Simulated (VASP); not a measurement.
# AlNi (Cmmm) in VASP: further runs

The runs below take AlNi through single point, with r2SCAN+D3(BJ).

Everything below comes from runs of VASP 6.6.1. Logs are shortened: lines on timing, memory, paths and dates and some standing lists are left out, and cuts for length are marked.

## 1. The cell of the first run

It takes space group Cmmm (No. 65, orthorhombic). Conventional cell: a = 3.771 Å, b = 3.799 Å, c = 3.014 Å, α = 90.00°, β = 90.00°, γ = 90.00°. Within 3.2 Å of Al (site symmetry mmm) lie 8 Ni at 2.41 to 2.42 Å and 6 Al at 2.68 to 3.01 Å. Within 3.2 Å of Ni (site symmetry mmm) lie 8 Al at 2.41 to 2.42 Å and 6 Ni at 2.68 to 3.01 Å.

## 2. Single point, r2SCAN+D3(BJ), collinear spin, ferromagnetic start

Input file POSCAR:

```
AlNi
1.0
    1.8855521219     -1.8996507695      0.0000000000
    1.8855521219      1.8996507695      0.0000000000
    0.0000000000      0.0000000000      3.0144709856
Al Ni
1 1
Direct
    0.0000000000      0.0000000000      0.0000000000
    0.5000000000      0.5000000000      0.5000000000
```

Input file INCAR.step1:

```
PREC     = Accurate       # precision mode
ENCUT    = 520            # plane-wave cutoff, eV
ISMEAR   = -1             # smearing method
SIGMA    = 0.05           # smearing width, eV
LREAL    = F              # projectors in reciprocal space
LASPH    = T              # aspherical terms in the spheres
NELM     = 150            # most SCF steps
ISPIN    = 2              # spin polarisation
MAGMOM   = 0 2            # initial moments
LMAXMIX  = 4              # l up to which the mixer works
NBANDS   = 18             # bands
GGA      = PE             # functional
ALGO     = Normal         # electronic algorithm
EDIFF    = 1E-4           # SCF threshold, eV
LWAVE    = T              # write WAVECAR
LCHARG   = F              # write CHGCAR
```

Input file INCAR.step2:

```
PREC     = Accurate       # precision mode
ENCUT    = 520            # plane-wave cutoff, eV
EDIFF    = 1E-6           # SCF threshold, eV
ISMEAR   = -1             # smearing method
SIGMA    = 0.05           # smearing width, eV
LREAL    = F              # projectors in reciprocal space
LASPH    = T              # aspherical terms in the spheres
NELM     = 150            # most SCF steps
ALGO     = Normal         # electronic algorithm
ISIF     = 2              # what is computed and relaxed
LWAVE    = F              # write WAVECAR
LCHARG   = F              # write CHGCAR
ISPIN    = 2              # spin polarisation
MAGMOM   = 0 2            # initial moments
LORBIT   = 11             # projections on sites
LMAXMIX  = 4              # l up to which the mixer works
METAGGA  = R2SCAN         # meta-GGA
LMIXTAU  = T            
IVDW     = 12             # dispersion correction
VDW_S6   = 1.0          
VDW_S8   = 0.78981345   
VDW_A1   = 0.49484001   
VDW_A2   = 5.73083694   
NBANDS   = 18             # bands
ISTART   = 1
```

Input file KPOINTS:

```
Automatic mesh
0
Gamma
  10 10 9
```

Potentials or basis: VASP PAW PBE potentials, release 64 (Al, Ni).

Run with:

```
$ cat potpaw_PBE.64/Al/POTCAR potpaw_PBE.64/Ni/POTCAR > POTCAR
$ cp INCAR.step1 INCAR
$ mpirun -np 1 vasp_std > vasp.out
$ cp INCAR.step2 INCAR
$ mpirun -np 1 vasp_std > vasp.out
```

OUTCAR:

```text
PREC = Accurate
   ENCUT = 520
   EDIFF = 1E-6
   ISMEAR = -1
   LREAL = F
   LASPH = T
   NELM = 150
   ISIF = 2
   ISPIN = 2
   LORBIT = 11
   METAGGA = R2SCAN
   IVDW = 12
   ISTART = 1
 IVDW          = 12

 ion  position               nearest neighbor table
   1  0.000  0.000  0.000-   2 2.41   2 2.41   2 2.41   2 2.41   2 2.42   2 2.42   2 2.42   2 2.42

   2  0.500  0.500  0.500-   1 2.41   1 2.41   1 2.41   1 2.41   1 2.42   1 2.42   1 2.42   1 2.42

  LATTYP: Found a base centered orthorhombic cell.
 ALAT       =     3.7711042438
 B/A-ratio  =     1.0074771986
 C/A-ratio  =     0.7993602910

  Lattice vectors:

 A1 = (   1.8855521219,  -1.8996507695,   0.0000000000)
 A2 = (   1.8855521219,   1.8996507695,   0.0000000000)
 A3 = (   0.0000000000,   0.0000000000,   3.0144709856)

Analysis of symmetry for initial positions (statically):
=====================================================================
 Subroutine PRICEL returns:
 Original cell was already a primitive cell.

 Routine SETGRP: Setting up the symmetry group for a
 base centered orthorhombic supercell.

 Subroutine GETGRP returns: Found  8 space group operations
 (whereof  8 operations were pure point group operations)
 out of a pool of  8 trial point group operations.

The static configuration has the point symmetry D_2h.

Analysis of symmetry for dynamics (positions and initial velocities):
=====================================================================
 Subroutine PRICEL returns:
 Original cell was already a primitive cell.

 Routine SETGRP: Setting up the symmetry group for a
 base centered orthorhombic supercell.

 Subroutine GETGRP returns: Found  8 space group operations
 (whereof  8 operations were pure point group operations)
 out of a pool of  8 trial point group operations.

The dynamic configuration has the point symmetry D_2h.

Analysis of structural, dynamic, and magnetic symmetry:
=====================================================================
 Subroutine PRICEL returns:
 Original cell was already a primitive cell.

 Routine SETGRP: Setting up the symmetry group for a
 base centered orthorhombic supercell.

 Subroutine GETGRP returns: Found  8 space group operations
 (whereof  8 operations were pure point group operations)
 out of a pool of  8 trial point group operations.

The overall configuration has the point symmetry D_2h.

 Subroutine INISYM returns: Found  8 space group operations
 (whereof  8 operations are pure point group operations),
 and found     1 'primitive' translations

----------------------------------------------------------------------------------------

                                     Primitive cell

  volume of cell :      21.5950

  direct lattice vectors                    reciprocal lattice vectors
     1.885552122 -1.899650770  0.000000000     0.265174319 -0.263206274  0.000000000
     1.885552122  1.899650770  0.000000000     0.265174319  0.263206274  0.000000000
     0.000000000  0.000000000  3.014470986     0.000000000  0.000000000  0.331733165

  length of vectors
     2.676561199  2.676561199  3.014470986     0.373624092  0.373624092  0.331733165

  position of ions in fractional coordinates (direct lattice)
     0.000000000  0.000000000  0.000000000
     0.500000000  0.500000000  0.500000000

  ion indices of the primitive-cell ions
   primitive index   ion index
                 1           1
                 2           2

----------------------------------------------------------------------------------------

 KPOINTS: Automatic mesh

Automatic generation of k-mesh.
 Grid dimensions read from file:
 generate k-points for:   10   10    9

 Generating k-lattice:

  Cartesian coordinates                     Fractional coordinates (reciprocal lattice)
     0.026517432 -0.026320627  0.000000000     0.100000000  0.000000000  0.000000000
     0.026517432  0.026320627  0.000000000     0.000000000  0.100000000  0.000000000
     0.000000000  0.000000000  0.036859241     0.000000000  0.000000000  0.111111111

  Length of vectors
     0.037362409  0.037362409  0.036859241

  Shift w.r.t. Gamma in fractional coordinates (k-lattice)
     0.000000000  0.000000000  0.000000000

 Subroutine IBZKPT returns following result:
 ===========================================

 Found    155 irreducible k-points:

 Following reciprocal coordinates:
            Coordinates               Weight
  0.000000  0.000000  0.000000      1.000000
  0.100000  0.000000  0.000000      4.000000
  0.200000  0.000000  0.000000      4.000000
  0.300000  0.000000  0.000000      4.000000
  0.400000  0.000000  0.000000      4.000000
  0.500000  0.000000  0.000000      2.000000
[... 16 lines left out ...]
  0.300000  0.300000  0.000000      2.000000
  0.400000  0.300000  0.000000      4.000000
 [... further k-points ...]
   k-points           NKPTS =    155   k-points in BZ     NKDIM =    155   number of bands    NBANDS=     18
   number of dos      NEDOS =    301   number of ions     NIONS =      2
   total plane-waves  NPLWV =   9600
   dimension x,y,z NGX =    20 NGY =   20 NGZ =   24
   dimension x,y,z NGXF=    40 NGYF=   40 NGZF=   48
   ions per type =               1   1
   NGX,Y,Z   is equivalent  to a cutoff of  12.42, 12.42, 13.24 a.u.
   NGXF,Y,Z  is equivalent  to a cutoff of  24.84, 24.84, 26.47 a.u.
 SYSTEM =  unknown system
   PREC   = accura    normal or accurate (medium, high low for compatibility)
   ISTART =      1    job   : 0-new  1-cont  2-samecut
   ICHARG =      0    charge: 1-file 2-atom 10-const
   ISPIN  =      2    spin polarized calculation?
   LNONCOLLINEAR =      F non collinear calculations
   LSORBIT =      F    spin-orbit coupling
   LASPH  =      T    aspherical Exc in radial PAW
   ENCUT  =  520.0 eV  38.22 Ry    6.18 a.u.   4.98  4.98  5.60*2*pi/ulx,y,z
   NELM   =    150;   NELMIN=  2; NELMDL=  0     # of ELM steps
   EDIFF  = 0.1E-05   stopping-criterion for ELM
   LREAL  =      F    real-space projection
   EDIFFG = 0.1E-04   stopping-criterion for IOM
   NSW    =      0    number of steps for IOM
   IBRION =     -1    ionic relax: 0-MD 1-quasi-New 2-CG
   NFREE  =      0    steps in history (QN), initial steepest desc. (CG)
   ISIF   =      2    stress and relaxation
   ISYM   =      2    0-nonsym 1-usesym 2-fastsym
   POTIM  = 0.5000    time-step for ionic-motion
   TEBEG  =    0.0;   TEEND  =   0.0 temperature during run
   PSTRESS=    0.0 pullay stress
   NELECT =      13.0000    total number of electrons
   NUPDOWN=      -1.0000    fix difference up-down
   EMIN   =  10.00;   EMAX   =-10.00  energy-range for DOS
   EFERMI =   0.00;   METHOD = LEGACY
   ISMEAR =    -1;   SIGMA  =   0.05  broadening in eV -4-tet -1-fermi 0-gaus
   EFERMI_NEDOS =   21; number of points for ismear=-14 and -15
   IALGO  =     38    algorithm
   IMIX   =      4    mixing-type and parameters
     AMIX     =   0.40;   BMIX     =  1.00
     AMIX_MAG =   1.60;   BMIX_MAG =  1.00
  volume/ion in A,a.u.               =      10.80        72.87
  Fermi-wavevector in a.u.,A,eV,Ry     =   1.382308  2.612183 25.997676  1.910775
  Thomas-Fermi vector in A             =   2.507011
   LORBIT       =     11    0 simple, 1 ext, 2 COOP (PROOUT), +10 PAW based schemes
   METAGGA = R2SCAN    functional components
   LHFCALC =     F    Hartree Fock is set to
   AEXX    =    0.0000 exact exchange contribution
   IVDW    =    12    specifies the selected vdW correction
   LEPSILON=     F    determine dielectric tensor
   LRPA    =     F    only Hartree local field effects (RPA)
 spin polarized calculation
  energy-cutoff  :      520.00
  volume of cell :       21.60
 maximum number of plane-waves:       593
   NGX =  9   NGY =  9   NGZ = 11

 number of electron      12.9999988 magnetization      -0.0002842

 Free energy of the ion-electron system (eV)
  ---------------------------------------------------
  ext. energy  EPLUGINS =         0.00000000
  ---------------------------------------------------
  free energy    TOTEN  =       -19.92118969 eV

  energy without entropy =      -19.91352773  energy(sigma->0) =      -19.91735871

 E-fermi :  11.3106     XC(G=0): -13.5601

 val. band max:       11.2562916098   @ k =  -0.4000   0.2000   0.0000
 cond. band min:      11.3212018110   @ k =   0.4000   0.2000   0.1111
 fundamental gap:      0.0649102012
 Fermi energy:        11.3105971226

 spin component 1

 k-point     1 :       0.0000    0.0000    0.0000
  band No.  band energies     occupation
      1      -1.2234      1.00000
      2       7.2678      1.00000
      3       7.4927      1.00000
      4       9.3870      1.00000
      5       9.4090      1.00000
      6       9.6891      1.00000
[... 10 lines left out ...]
     17      37.1764      0.00000
     18      37.2200      0.00000

 k-point     2 :       0.1000    0.0000    0.0000
  band No.  band energies     occupation
      1      -0.9991      1.00000
      2       7.3292      1.00000
      3       7.5137      1.00000
      4       9.2345      1.00000
      5       9.4123      1.00000
      6       9.5994      1.00000
[... 10 lines left out ...]
     17      36.6805      0.00000
     18      37.9466      0.00000
[... 442 lines left out ...]
 k-point    24 :       0.4000    0.3000    0.0000
  band No.  band energies     occupation
      1       3.8833      1.00000
      2       6.5397      1.00000
      3       8.2208      1.00000
      4       8.4144      1.00000
      5       8.7672      1.00000
      6       8.7866      1.00000
[... 10 lines left out ...]
     17      37.0312      0.00000
     18      38.4250      0.00000

 [... further k-points ...]

 spin component 2

 k-point     1 :       0.0000    0.0000    0.0000
  band No.  band energies     occupation
      1      -1.2234      1.00000
      2       7.2675      1.00000
      3       7.4921      1.00000
      4       9.3867      1.00000
      5       9.4087      1.00000
      6       9.6889      1.00000
[... 10 lines left out ...]
     17      37.1763      0.00000
     18      37.2199      0.00000

 k-point     2 :       0.1000    0.0000    0.0000
  band No.  band energies     occupation
      1      -0.9990      1.00000
      2       7.3289      1.00000
      3       7.5130      1.00000
      4       9.2343      1.00000
      5       9.4120      1.00000
      6       9.5992      1.00000
[... 10 lines left out ...]
     17      36.6805      0.00000
     18      37.9469      0.00000
[... 442 lines left out ...]
 k-point    24 :       0.4000    0.3000    0.0000
  band No.  band energies     occupation
      1       3.8833      1.00000
      2       6.5395      1.00000
      3       8.2205      1.00000
      4       8.4142      1.00000
      5       8.7669      1.00000
      6       8.7864      1.00000
[... 10 lines left out ...]
     17      37.0312      0.00000
     18      38.4248      0.00000

 [... further k-points ...]

------------------------ aborting loop because EDIFF is reached ----------------------------------------

 Edisp (eV)   -0.46156

 E8    (eV) :    -0.1598

  FORCE on cell =-STRESS in cart. coord.  units (eV):
  Direction    XX          YY          ZZ          XY          YZ          ZX
  --------------------------------------------------------------------------------------
  -------------------------------------------------------------------------------------
  Total       2.56808     2.28262     1.11290     0.00000     0.00000     0.00000
  in kB     190.53114   169.35232    82.56836     0.00000     0.00000     0.00000
  external pressure =      147.48 kB  Pullay stress =        0.00 kB

 VOLUME and BASIS-vectors are now :
 -----------------------------------------------------------------------------
  energy-cutoff  :      520.00
  volume of cell :       21.60
      direct lattice vectors                 reciprocal lattice vectors
     1.885552122 -1.899650770  0.000000000     0.265174319 -0.263206274  0.000000000
     1.885552122  1.899650770  0.000000000     0.265174319  0.263206274  0.000000000
     0.000000000  0.000000000  3.014470986     0.000000000  0.000000000  0.331733165

 POSITION                                       TOTAL-FORCE (eV/Angst)
 -----------------------------------------------------------------------------------
      0.00000      0.00000      0.00000        -0.000000     -0.000000      0.000000
      1.88555      0.00000      1.50724         0.000000      0.000000      0.000000
 -----------------------------------------------------------------------------------
    total drift:                                0.000000      0.000000      0.000000

  FREE ENERGIE OF THE ION-ELECTRON SYSTEM (eV)
  ---------------------------------------------------
  free  energy   TOTEN  =       -20.3827462298 eV

  energy  without entropy=      -20.3750842666  energy(sigma->0) =      -20.37891525

 total charge

# of ion       s       p       d       tot
------------------------------------------
    1        0.398   0.479   0.000   0.877
    2        0.536   0.638   8.532   9.706
--------------------------------------------------
tot          0.934   1.117   8.532  10.583

 magnetization (x)

# of ion       s       p       d       tot
------------------------------------------
    1       -0.000  -0.000   0.000  -0.000
    2       -0.000   0.000  -0.000  -0.000
--------------------------------------------------
tot         -0.000  -0.000  -0.000  -0.000
```

Run time: 3.2 min. Hardware: 1 thread of Intel Xeon Platinum 8488C (Sapphire Rapids), shared host; peak memory 0.22 GiB.

What came out:

```
Free energy                                           : -20.3827 eV
Pressure                                              : 14.7 GPa
Net moment                                            : 0.00 μB per cell
Valence electrons inside the program's atomic spheres : Al 0.88; Ni 9.71
Dispersion energy per atom                            : -0.231 eV
```

Caveat: three body term missing; the stress differs along the axes, from 8 to 19 GPa; the moments typed at the start vanished in this run; the PAW data sets were made with another functional, which shifts forces and pressure a little.

[end of part 1 of 2]
